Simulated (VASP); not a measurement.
# NaB (Fm-3m) in VASP: elastic constants with PBE

Aim: the elastic constants of NaB with PBE.

Program: VASP 6.6.1. These are calculated values, not measurements. Logs are shortened: lines on timing, memory, paths and dates and some standing lists are left out, and cuts for length are marked.

### Step 1. The cell of the first run

The structure is cubic, space group Fm-3m (No. 225). The conventional cell has a = 5.378 Å, b = 5.378 Å, c = 5.378 Å, α = 90.00°, β = 90.00°, γ = 90.00°. Na (site symmetry m-3m) has 6 B at 2.69 Å within 3.5 Å. Within 3.5 Å of B (site symmetry m-3m) lie 6 Na at 2.69 Å.

### Step 2. Elastic constants, PBE

Input file INCAR:

```
  PREC = Accurate
  ENCUT = 600
  EDIFF = 1E-8
  ISMEAR = -1
  SIGMA = 0.1
  LREAL = False
  LASPH = True
  NELM = 100
  ALGO = Normal
  ISIF = 3
  LWAVE = False
  LCHARG = True
  GGA = PE
  IBRION = 6
  NFREE = 2
  POTIM = 0.015
  NSW = 1
```

Input file KPOINTS:

```
Automatic mesh
0
Gamma
  14 14 14
```

Input file POSCAR:

```
NaB
1.0
    0.0000000000      2.6891983787      2.6891983787
    2.6891983787      0.0000000000      2.6891983787
    2.6891983787      2.6891983787      0.0000000000
Na B
1 1
Direct
    0.0000000000      0.0000000000      0.0000000000
    0.5000000000      0.5000000000      0.5000000000
```

Potentials or basis: VASP PAW PBE potentials, release 64 (Na_pv, B).

Started as:

```console
$ cat potpaw_PBE.64/Na_pv/POTCAR potpaw_PBE.64/B/POTCAR > POTCAR
$ mpirun -np 1 vasp_std > vasp.out
```

OUTCAR:

```text
PREC = Accurate
   ENCUT = 600
   EDIFF = 1E-8
   ISMEAR = -1
   LREAL = False
   LASPH = True
   NELM = 100
   ISIF = 3
   GGA = PE
   IBRION = 6
   NFREE = 2
   POTIM = 0.015
   NSW = 1

 ion  position               nearest neighbor table
   1  0.000  0.000  0.000-
   2  0.500  0.500  0.500-

  LATTYP: Found a face centered cubic cell.
 ALAT       =     5.3783967574

  Lattice vectors:

 A1 = (   0.0000000000,   2.6891983787,   2.6891983787)
 A2 = (   2.6891983787,   0.0000000000,   2.6891983787)
 A3 = (   2.6891983787,   2.6891983787,   0.0000000000)

Analysis of symmetry for initial positions (statically):
=====================================================================
 Subroutine PRICEL returns:
 Original cell was already a primitive cell.

 Routine SETGRP: Setting up the symmetry group for a
 face centered cubic supercell.

 Subroutine GETGRP returns: Found 48 space group operations
 (whereof 48 operations were pure point group operations)
 out of a pool of 48 trial point group operations.

The static configuration has the point symmetry O_h .

Analysis of symmetry for dynamics (positions and initial velocities):
=====================================================================
 Subroutine PRICEL returns:
 Original cell was already a primitive cell.

 Routine SETGRP: Setting up the symmetry group for a
 face centered cubic supercell.

 Subroutine GETGRP returns: Found 48 space group operations
 (whereof 48 operations were pure point group operations)
 out of a pool of 48 trial point group operations.

The dynamic configuration has the point symmetry O_h .

 Subroutine INISYM returns: Found 48 space group operations
 (whereof 48 operations are pure point group operations),
 and found     1 'primitive' translations

----------------------------------------------------------------------------------------

                                     Primitive cell

  volume of cell :      38.8954

  direct lattice vectors                    reciprocal lattice vectors
     0.000000000  2.689198379  2.689198379    -0.185929013  0.185929013  0.185929013
     2.689198379  0.000000000  2.689198379     0.185929013 -0.185929013  0.185929013
     2.689198379  2.689198379  0.000000000     0.185929013  0.185929013 -0.185929013

  length of vectors
     3.803100819  3.803100819  3.803100819     0.322038497  0.322038497  0.322038497

  position of ions in fractional coordinates (direct lattice)
     0.000000000  0.000000000  0.000000000
     0.500000000  0.500000000  0.500000000

  ion indices of the primitive-cell ions
   primitive index   ion index
                 1           1
                 2           2

----------------------------------------------------------------------------------------

 KPOINTS: Automatic mesh

Automatic generation of k-mesh.
 Grid dimensions read from file:
 generate k-points for:   14   14   14

 Generating k-lattice:

  Cartesian coordinates                     Fractional coordinates (reciprocal lattice)
    -0.013280644  0.013280644  0.013280644     0.071428571  0.000000000  0.000000000
     0.013280644 -0.013280644  0.013280644     0.000000000  0.071428571  0.000000000
     0.013280644  0.013280644 -0.013280644     0.000000000  0.000000000  0.071428571
[... 108 lines left out ...]

------------------------ aborting loop because EDIFF is reached ----------------------------------------

  FORCE on cell =-STRESS in cart. coord.  units (eV):
  Direction    XX          YY          ZZ          XY          YZ          ZX
  --------------------------------------------------------------------------------------
  -------------------------------------------------------------------------------------
  Total        0.0143102      0.0143102      0.0143102      0.0000000      0.0000000     -0.0000000
  in kB        0.5894649      0.5894649      0.5894649      0.0000000      0.0000000     -0.0000000
  external PRESSURE =       0.5894649 kB  Pullay stress =       0.0000000 kB
[... 89 lines left out ...]
  FREE ENERGIE OF THE ION-ELECTRON SYSTEM (eV)
  ---------------------------------------------------
  free  energy   TOTEN  =        -4.3232051348 eV

  energy  without entropy=       -4.2876524333  energy(sigma->0) =       -4.30542878

[... ionic steps 4 to 14 ...]

--------------------------------------- Ionic step       15  -------------------------------------------

 number of electron       9.9999997 magnetization

------------------------ aborting loop because EDIFF is reached ----------------------------------------
[... 67 lines left out ...]
--------------------------------------- Ionic step       17  -------------------------------------------

 number of electron       9.9999995 magnetization

 Free energy of the ion-electron system (eV)
  ---------------------------------------------------
  ext. energy  EPLUGINS =         0.00000000
  ---------------------------------------------------
  free energy    TOTEN  =        -4.32537253 eV

  energy without entropy =       -4.28944035  energy(sigma->0) =       -4.30740644

 E-fermi :   0.7366     XC(G=0):  -8.2983

 val. band max:        0.6912576214   @ k =   0.0000  -0.4286   0.2857
 cond. band min:       0.7387845011   @ k =   0.3571   0.1429  -0.2143
 fundamental gap:      0.0475268797
 Fermi energy:         0.7366085990

 k-point     1 :       0.0000    0.0000    0.0000
  band No.  band energies     occupation
      1     -22.3128      2.00000
      2     -22.3127      2.00000
      3     -22.3127      2.00000
      4      -6.4121      2.00000
      5       3.0931      0.00000
      6       3.0931      0.00000
      7       3.0931      0.00000
      8       8.0944      0.00000
      9      10.9460      0.00000
[... 265 lines left out ...]
 k-point    24 :       0.2857    0.1429    0.0000
  band No.  band energies     occupation
      1     -22.3324      2.00000
      2     -22.3178      2.00000
      3     -22.3171      2.00000
      4      -5.5681      2.00000
      5       1.0699      0.06891
      6       2.4530      0.00000
      7       2.4776      0.00000
      8       8.5682      0.00000
      9       9.5874      0.00000

 [... further k-points ...]

------------------------ aborting loop because EDIFF is reached ----------------------------------------

  FORCE on cell =-STRESS in cart. coord.  units (eV):
  Direction    XX          YY          ZZ          XY          YZ          ZX
  --------------------------------------------------------------------------------------
  -------------------------------------------------------------------------------------
  Total        0.0168135      0.0141557      0.0141557     -0.0000000     -0.0000000      0.0000000
  in kB        0.6925814      0.5831012      0.5831012     -0.0000000     -0.0000000      0.0000000
  external PRESSURE =       0.6195946 kB  Pullay stress =       0.0000000 kB
[... 17 lines left out ...]
  FREE ENERGIE OF THE ION-ELECTRON SYSTEM (eV)
  ---------------------------------------------------
  free  energy   TOTEN  =        -4.3253725316 eV

  energy  without entropy=       -4.2894403532  energy(sigma->0) =       -4.30740644

 INTERNAL STRAIN TENSORS FROM STRAINED CELLS
 ============================================

 INTERNAL STRAIN TENSOR FOR ION    1 for displacements in x,y,z  (eV/Angst):
          X           Y           Z          XY          YZ          ZX
  --------------------------------------------------------------------------------
  x    -0.00000    -0.00000    -0.00000     0.00000    -0.00000     0.00000
  y     0.00000     0.00000     0.00000    -0.00000    -0.00000     0.00000
  z     0.00000     0.00000     0.00000    -0.00000    -0.00000    -0.00000

 INTERNAL STRAIN TENSORS FROM DISPLACED ATOMS
 ============================================

 INTERNAL STRAIN TENSOR FOR ION    1 for displacements in x,y,z  (eV/Angst):
          X           Y           Z          XY          YZ          ZX
  --------------------------------------------------------------------------------
  x     0.00000     0.00000     0.00000     0.00000     0.00000     0.00000
  y     0.00000     0.00000     0.00000     0.00000     0.00000     0.00000
  z     0.00000     0.00000     0.00000     0.00000     0.00000     0.00000

 INTERNAL STRAIN TENSOR FOR ION    2 for displacements in x,y,z  (eV/Angst):
          X           Y           Z          XY          YZ          ZX
  --------------------------------------------------------------------------------
  x     0.00000     0.00000     0.00000     0.00000     0.00000     0.00000
  y     0.00000     0.00000     0.00000     0.00000     0.00000     0.00000
  z     0.00000     0.00000     0.00000     0.00000     0.00000     0.00000

 Eigenvectors and eigenvalues of the dynamical matrix
 ----------------------------------------------------

   1 f  =    8.751518 THz    54.987411 2PiTHz  291.919225 cm-1    36.193355 meV
             X         Y         Z           dx          dy          dz
      0.000000  0.000000  0.000000    -0.564306    0.000000    0.000000
      2.689198  2.689198  2.689198     0.825565    0.000000    0.000000
[... 21 lines left out ...]
   6 f/i=    0.013150 THz     0.082624 2PiTHz    0.438635 cm-1     0.054384 meV
             X         Y         Z           dx          dy          dz
      0.000000  0.000000  0.000000     0.000000    0.000000    0.825565
      2.689198  2.689198  2.689198     0.000000    0.000000    0.564306

--------------------------------------------------------------------------------------------------------

 ELASTIC MODULI CONTR FROM IONIC RELAXATION (kBar)
 Direction    XX          YY          ZZ          XY          YZ          ZX
 --------------------------------------------------------------------------------
 XX           0.0000      0.0000      0.0000      0.0000      0.0000      0.0000
 YY           0.0000      0.0000      0.0000      0.0000      0.0000      0.0000
 ZZ           0.0000      0.0000      0.0000      0.0000      0.0000      0.0000
 XY           0.0000      0.0000      0.0000      0.0000      0.0000      0.0000
 YZ           0.0000      0.0000      0.0000      0.0000      0.0000      0.0000
 ZX           0.0000      0.0000      0.0000      0.0000      0.0000      0.0000
 --------------------------------------------------------------------------------

 TOTAL ELASTIC MODULI (kBar)
 Direction    XX          YY          ZZ          XY          YZ          ZX
 --------------------------------------------------------------------------------
 XX         768.3018      5.4815      5.4815      0.0000      0.0000      0.0000
 YY           5.4815    768.3018      5.4815      0.0000     -0.0000     -0.0000
 ZZ           5.4815      5.4815    768.3018      0.0000      0.0000      0.0000
 XY           0.0000      0.0000      0.0000    -67.8834      0.0000      0.0000
 YZ           0.0000     -0.0000      0.0000      0.0000    -67.8834      0.0000
 ZX           0.0000     -0.0000      0.0000      0.0000      0.0000    -67.8834
 --------------------------------------------------------------------------------
```

Run time: 17 min. Hardware: 1 thread of Intel Xeon 6975P-C (Granite Rapids), shared host; peak memory 0.62 GiB.

What came out:

```yaml
Elastic_constants_C11_C12_C44: 77, 1, -7 GPa
Voigt_bulk_modulus: 26 GPa
Highest_phonon_frequency_at_Γ: 292 cm⁻¹
```

Phonon frequencies in cm⁻¹ (negative: imaginary):
```csv
q point,frequencies
"(0.000, 0.000, 0.000)",0 0 0 292 292 292
```

Elastic tensor in Voigt notation (GPa, in the Cartesian axes of the cell as first typed):
```
77  1  1  0  0  0
 1 77  1  0  0  0
 1  1 77  0  0  0
 0  0  0 -7  0  0
 0  0  0  0 -7  0
 0  0  0  0  0 -7
```

Clamped-ion elastic tensor (GPa):
```
77  1  1  0  0  0
 1 77  1  0  0  0
 1  1 77  0  0  0
 0  0  0 -7  0  0
 0  0  0  0 -7  0
 0  0  0  0  0 -7
```

Note on the elastic constants: the cell is under a pressure of 0.06 GPa, the mean of the first three numbers on the first "in kB" line of OUTCAR. VASP's IBRION = 6 tables leave the pressure out of the nine constants of the upper-left block (C11, C12, …, C33). This is a convention, and it matters only for a stressed cell: the moduli and the test of stability need the slopes of stress against strain, which include it. So 0.06 GPa was added to those nine, and the others, such as C44, are unchanged. The table in the OUTCAR excerpt is as VASP printed it.

Caveat: the elastic tensor has a negative eigenvalue, so either the cell is unstable as it stands or the mesh is too thin.
